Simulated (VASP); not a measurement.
# Si4O7 (a cell with a defect) in VASP: further runs, part 2 of 2

VASP 6.6.1.

## 3. Single point, PBEsol

Contents of INCAR:

```
  PREC = Accurate
  ENCUT = 520
  EDIFF = 1E-6
  ISMEAR = 0
  SIGMA = 0.05
  LREAL = F
  LASPH = T
  NELM = 120
  ALGO = Normal
  ISIF = 2
  LWAVE = F
  LCHARG = F
  GGA = PS
  NBANDS = 40
  GGA_COMPAT = F
```

Contents of KPOINTS:

```
Automatic mesh
0
Gamma
  4 4 4
```

Contents of POSCAR:

```
Si4O7
1.0
    5.0280710683      0.0000000000      0.0000000000
    0.0000000000      5.0280710683      0.0000000000
    0.0000000000      0.0000000000      7.0088699743
Si O
4 7
Direct
    0.2980688188      0.2980688188      0.0000000000
    0.2019311812      0.7980688188      0.2500000000
    0.7019311812      0.7019311812      0.5000000000
    0.7980688188      0.2019311812      0.7500000000
    0.3980464015      0.7395636083      0.4283767439
    0.7604363917      0.8980464015      0.6783767439
    0.6019535985      0.2604363917      0.9283767439
    0.7395636083      0.3980464015      0.5716232561
    0.8980464015      0.7604363917      0.3216232561
    0.2749511982      0.6386949089     -0.0026124694
    0.1019535985      0.2395636083      0.8216232561
```

Potentials or basis: VASP PAW PBE potentials, release 64 (Si, O).

Started as:

```sh
> cat potpaw_PBE.64/Si/POTCAR potpaw_PBE.64/O/POTCAR > POTCAR
> mpirun -np 1 vasp_std > vasp.out
```

Run time: 7 min. Hardware: 1 thread of Oxide Virtual Turin-like, shared host; peak memory 0.34 GiB.

The run converged. Its results:

- Free energy: -85.6391 eV
- Pressure: -3.6 GPa
- Largest force: 4.919 eV/Å
- Band gap on the k mesh: 2.49 eV

Forces on the atoms (eV/Å):
```
Si  -0.361  0.498  0.481
Si   0.850  1.371 -4.365
Si   0.317 -0.194  1.077
Si   0.252 -0.084  0.639
O   -0.401 -0.207 -0.480
O   -0.130 -0.218 -0.519
O    0.607 -0.513 -0.084
O   -0.082  0.202 -0.403
O    0.359 -0.151 -0.517
O   -0.834 -0.008  4.847
O   -0.576 -0.695 -0.674
```

Stress tensor (GPa, compression positive):
```
 1.77 -0.37  1.95
-0.37 -5.35  1.83
 1.95  1.83 -7.07
```

Levels at points of the mesh, in eV from the valence-band top:
| k point | band 26 | band 27 | band 28 | band 29 | band 30 | band 31 | band 32 | band 33 |
| --- | --- | --- | --- | --- | --- | --- | --- | --- |
| (0.00, 0.00, 0.00) | -2.31 | -2.13 | -1.33 | -0.68 | 3.05 | 4.15 | 5.52 | 5.86 |
| (0.50, 0.00, 0.00) | -2.33 | -2.22 | -1.54 | -0.41 | 3.02 | 4.65 | 4.81 | 5.83 |
| (0.00, 0.50, 0.00) | -2.49 | -2.15 | -1.31 | -0.06 | 2.49 | 4.80 | 5.93 | 6.08 |
| (0.50, 0.50, 0.00) | -2.56 | -2.32 | -1.33 | -0.10 | 2.69 | 5.15 | 5.31 | 6.40 |
| (0.00, 0.00, 0.50) | -2.32 | -2.17 | -1.42 | -0.42 | 2.81 | 4.23 | 5.17 | 5.89 |
| (0.50, 0.00, 0.50) | -2.40 | -2.09 | -1.44 | -0.52 | 3.09 | 4.85 | 5.05 | 5.72 |
| (0.00, 0.50, 0.50) | -2.58 | -2.16 | -1.21 | -0.13 | 2.59 | 4.84 | 5.79 | 6.21 |
| (0.50, 0.50, 0.50) | -2.70 | -2.35 | -1.36 | 0.00 | 2.71 | 5.06 | 5.39 | 6.59 |

Caveat: the cell differs from its parent crystal (atoms taken out, atom 10 moved -0.125 of the way to it and -0.450 Å across, host rigid); the PAW data sets were made with another functional, which shifts forces and pressure a little.

## 4. Single point, PBEsol

Contents of INCAR:

```
SYSTEM = Si4O7
PREC     = Accurate       ! precision mode
ENCUT    = 520            ! plane-wave cutoff, eV
EDIFF    = 1E-6           ! SCF threshold, eV
ISMEAR   = 0              ! smearing method
SIGMA    = 0.05           ! smearing width, eV
LREAL    = .False.        ! projectors in reciprocal space
LASPH    = .True.         ! aspherical terms in the spheres
NELM     = 120            ! most SCF steps
ALGO     = Normal         ! electronic algorithm
ISIF     = 2              ! what is computed and relaxed
LWAVE    = .False.        ! write WAVECAR
LCHARG   = .False.        ! write CHGCAR
GGA      = PS             ! functional
NBANDS   = 40             ! bands
GGA_COMPAT= .False.
```

Contents of KPOINTS:

```
Automatic mesh
0
Gamma
  4 4 4
  0 0 0
```

Edit POSCAR of step 3 so:

```diff
@@ -17,3 +17,3 @@
     0.8980464015      0.7604363917      0.3216232561
-    0.2749511982      0.6386949089     -0.0026124694
+    0.2518744395      0.5523329434      0.1154132118
     0.1019535985      0.2395636083      0.8216232561
```

Started as:

```sh
> cat potpaw_PBE.64/Si/POTCAR potpaw_PBE.64/O/POTCAR > POTCAR
> mpirun -np 1 vasp_std > vasp.out
```

Wall time 6.8 min (1 thread of Oxide Virtual Turin-like, shared host); peak memory 0.34 GiB.

It converged, with:

```
Free energy            : -86.9029 eV
Pressure               : 2.1 GPa
Largest force          : 5.046 eV/Å
Band gap on the k mesh : 2.89 eV
```

Forces on the atoms (eV/Å):
```
Si   0.034 -5.036  0.323
Si   0.189  3.557 -0.357
Si  -0.158  0.134 -0.247
Si  -0.067 -0.124 -0.255
O    0.377  0.205  0.842
O    0.065  0.076  0.195
O    0.036  0.357  0.032
O    0.018 -0.112  0.094
O   -0.563  0.176  0.340
O    0.010  0.382 -0.804
O    0.061  0.384 -0.164
```

Stress tensor (GPa, compression positive):
```
 2.21 -1.78  0.05
-1.78  1.60  6.53
 0.05  6.53  2.62
```

Levels at points of the mesh, in eV from the valence-band top:
```tsv
k point	band 25	band 26	band 27	band 28	band 29	band 30	band 31	band 32	band 33	band 34
(0.00, 0.00, 0.00)	-3.39	-2.90	-2.82	-2.53	-1.20	4.02	4.05	5.65	6.28	6.41
(0.50, 0.00, 0.00)	-3.53	-3.39	-3.11	-2.82	-0.91	4.09	4.49	5.85	5.90	6.65
(0.00, 0.50, 0.00)	-3.39	-3.06	-2.92	-2.81	-0.05	2.89	5.01	5.29	5.79	6.04
(0.50, 0.50, 0.00)	-3.50	-3.27	-3.00	-2.92	-0.08	3.25	4.74	5.25	6.16	6.44
(0.00, 0.00, 0.50)	-3.21	-2.98	-2.87	-2.74	-0.95	3.19	5.05	5.55	6.09	6.51
(0.50, 0.00, 0.50)	-3.44	-3.36	-2.89	-2.73	-1.05	4.16	5.07	5.46	5.93	6.28
(0.00, 0.50, 0.50)	-3.41	-3.30	-2.85	-2.58	-0.15	3.07	4.90	5.42	5.65	6.12
(0.50, 0.50, 0.50)	-3.50	-3.19	-3.10	-3.02	0.00	3.18	4.84	5.22	6.22	6.92
```

Caveat: the cell differs from its parent crystal (atoms taken out, atom 10 moved 0.125 of the way to it and +0.225 Å across, host rigid); the PAW data sets were made with another functional, which shifts forces and pressure a little.

## 5. Single point, PBEsol

Contents of INCAR:

```
SYSTEM = Si4O7
ALGO = Normal ; EDIFF = 1E-6
ENCUT = 520 ; GGA = PS
GGA_COMPAT = .False. ; ISIF = 2
ISMEAR = 0 ; LASPH = .True.
LCHARG = .False. ; LREAL = .False.
LWAVE = .False. ; NBANDS = 40
NELM = 120 ; PREC = Accurate
SIGMA = 0.05
```

Contents of KPOINTS:

```
k-points
0
Gamma
  4 4 4
  0 0 0
```

Edit POSCAR of step 4 so:

```diff
@@ -17,3 +17,3 @@
     0.8980464015      0.7604363917      0.3216232561
-    0.2518744395      0.5523329434      0.1154132118
+    0.2328760956      0.2527122882      0.2125799114
     0.1019535985      0.2395636083      0.8216232561
```

Started as:

```sh
> cat potpaw_PBE.64/Si/POTCAR potpaw_PBE.64/O/POTCAR > POTCAR
> mpirun -np 1 vasp_std > vasp.out
```

Run time: 6.8 min. Hardware: 1 thread of Oxide Virtual Turin-like, shared host; peak memory 0.34 GiB.

Results (log left out):

| Property | Result |
| --- | --- |
| Free energy | -85.2816 eV |
| Pressure | -0.6 GPa |
| Largest force | 2.716 eV/Å |
| Band gap on the k mesh | 1.33 eV |

Forces in eV/Å, atoms in the order of the input:
```
Si   0.352  1.102 -0.684
Si   0.609 -0.020 -2.197
Si  -0.156 -0.093 -0.181
Si  -0.279 -0.098 -0.740
O    0.123  0.313  0.684
O    0.092  0.192  0.294
O   -0.395  0.207  0.239
O    0.056 -0.085  0.288
O   -0.270  0.301  0.247
O   -0.608 -2.032  1.696
O    0.476  0.214  0.354
```

Stress tensor (GPa, compression positive):
```
 1.51  0.38 -0.42
 0.38 -4.97 -1.55
-0.42 -1.55  1.70
```

Levels at points of the mesh, in eV from the valence-band top:
```tsv
k point	band 25	band 26	band 27	band 28	band 29	band 30	band 31	band 32	band 33	band 34
(0.00, 0.00, 0.00)	-3.61	-3.36	-3.28	-2.84	-1.75	2.50	3.83	4.67	5.34	5.61
(0.50, 0.00, 0.00)	-3.91	-3.40	-3.14	-2.93	-1.54	2.63	3.89	4.78	5.43	6.02
(0.00, 0.50, 0.00)	-3.74	-3.46	-3.32	-2.83	-0.03	1.37	3.90	4.33	5.10	5.63
(0.50, 0.50, 0.00)	-3.91	-3.73	-3.52	-2.77	-0.06	1.51	4.31	4.44	5.27	5.99
(0.00, 0.00, 0.50)	-3.54	-3.35	-3.20	-2.96	-1.50	2.16	3.77	4.97	5.38	5.42
(0.50, 0.00, 0.50)	-3.70	-3.48	-3.36	-2.86	-1.63	2.67	4.43	4.74	5.02	5.47
(0.00, 0.50, 0.50)	-3.88	-3.69	-3.32	-2.69	-0.03	1.33	3.91	4.73	5.06	5.79
(0.50, 0.50, 0.50)	-3.86	-3.76	-3.44	-2.79	0.00	1.51	4.20	4.55	5.14	6.10
```

Caveat: the cell differs from its parent crystal (atoms taken out, atom 10 moved 0.750 of the way to it and +0.450 Å across, host rigid); the PAW data sets were made with another functional, which shifts forces and pressure a little.

## 6. Single point, PBEsol

Contents of INCAR:

```
  PREC = Accurate
  ENCUT = 520
  EDIFF = 1E-6
  ISMEAR = 0
  SIGMA = 0.05
  LREAL = False
  LASPH = True
  NELM = 120
  ALGO = Normal
  ISIF = 2
  LWAVE = False
  LCHARG = False
  GGA = PS
  NBANDS = 40
  GGA_COMPAT = False
```

Contents of KPOINTS:

```
regular mesh
0
Gamma
  4 4 4
```

Edit POSCAR of step 5 so:

```diff
@@ -17,3 +17,3 @@
     0.8980464015      0.7604363917      0.3216232561
-    0.2328760956      0.2527122882      0.2125799114
+    0.2250488018      0.0652122882      0.2526124694
     0.1019535985      0.2395636083      0.8216232561
```

Potentials or basis: VASP PAW PBE potentials, release 64 (Si, O).

Started as:

```sh
> cat potpaw_PBE.64/Si/POTCAR potpaw_PBE.64/O/POTCAR > POTCAR
> mpirun -np 1 vasp_std > vasp.out
```

It took 3.7 min on 1 thread of Oxide Virtual Turin-like, shared host; peak memory 0.34 GiB.

It converged, with:

```yaml
Free_energy: -82.8705 eV
Pressure: 6.7 GPa
Largest_force: 22.246 eV/Å
Band_gap_on_the_k_mesh: 2.85 eV
```

Forces in eV/Å, atoms in the order of the input:
```
Si   -0.716   1.827   3.370
Si   -1.526 -18.692   0.694
Si   -0.413  -0.092  -0.980
Si   -0.301  -0.268  -1.244
O     1.184  -1.946   1.315
O     0.090   0.228   0.484
O    -0.332  -0.278   0.566
O     0.199  -0.385   0.656
O    -1.274  -1.417   0.202
O     2.691  21.389  -5.493
O     0.399  -0.364   0.430
```

Stress tensor (GPa, compression positive):
```
 3.36  2.66  1.97
 2.66 21.28 -3.34
 1.97 -3.34 -4.65
```

Levels at points of the mesh, in eV from the valence-band top:
```tsv
k point	band 25	band 26	band 27	band 28	band 29	band 30	band 31	band 32	band 33	band 34
(0.00, 0.00, 0.00)	-2.35	-1.89	-1.60	-0.87	-0.43	3.25	4.47	5.30	6.14	6.31
(0.50, 0.00, 0.00)	-2.18	-1.97	-1.69	-1.17	-0.21	3.23	4.87	5.10	5.65	7.38
(0.00, 0.50, 0.00)	-2.45	-2.24	-1.63	-0.86	-0.06	2.85	4.98	6.21	6.49	7.25
(0.50, 0.50, 0.00)	-2.51	-2.08	-1.69	-1.02	-0.13	3.04	5.33	5.58	6.65	7.04
(0.00, 0.00, 0.50)	-2.29	-2.03	-1.64	-0.93	-0.19	3.07	4.58	4.94	6.09	6.85
(0.50, 0.00, 0.50)	-2.26	-2.04	-1.51	-1.10	-0.33	3.28	5.08	5.25	5.58	6.71
(0.00, 0.50, 0.50)	-2.52	-2.08	-1.64	-0.77	-0.17	2.93	5.00	6.10	6.49	6.85
(0.50, 0.50, 0.50)	-2.51	-2.01	-1.99	-1.05	0.00	3.08	5.20	5.67	6.96	7.09
```

Caveat: the cell differs from its parent crystal (atoms taken out, atom 10 moved 1.125 of the way to it and +0.450 Å across, host rigid); the PAW data sets were made with another functional, which shifts forces and pressure a little.

## 7. Overview

| cell | gap on the mesh (eV) | pressure (GPa) | largest force (eV/Å) |
| --- | --- | --- | --- |
| as given, atomic positions A | 3.00 | 0.4 | 8.24 |
| as given, atomic positions B | 2.49 | -3.6 | 4.92 |
| as given, atomic positions C | 2.89 | 2.1 | 5.05 |
| as given, atomic positions D | 1.33 | -0.6 | 2.72 |
| as given, atomic positions E | 2.85 | 6.7 | 22.25 |

Alike in all rows: task single point; level PBEsol; potentials or basis VASP PAW PBE potentials, release 64 (Si, O); no spin polarisation; k mesh 4 × 4 × 4; cutoff (eV) 520; smearing gaussian 0.05 eV.

Caveats: the PAW data sets were made with another functional, which shifts forces and pressure a little.

Total energies depend on the potentials used, so only differences within one code and one set of settings carry meaning.
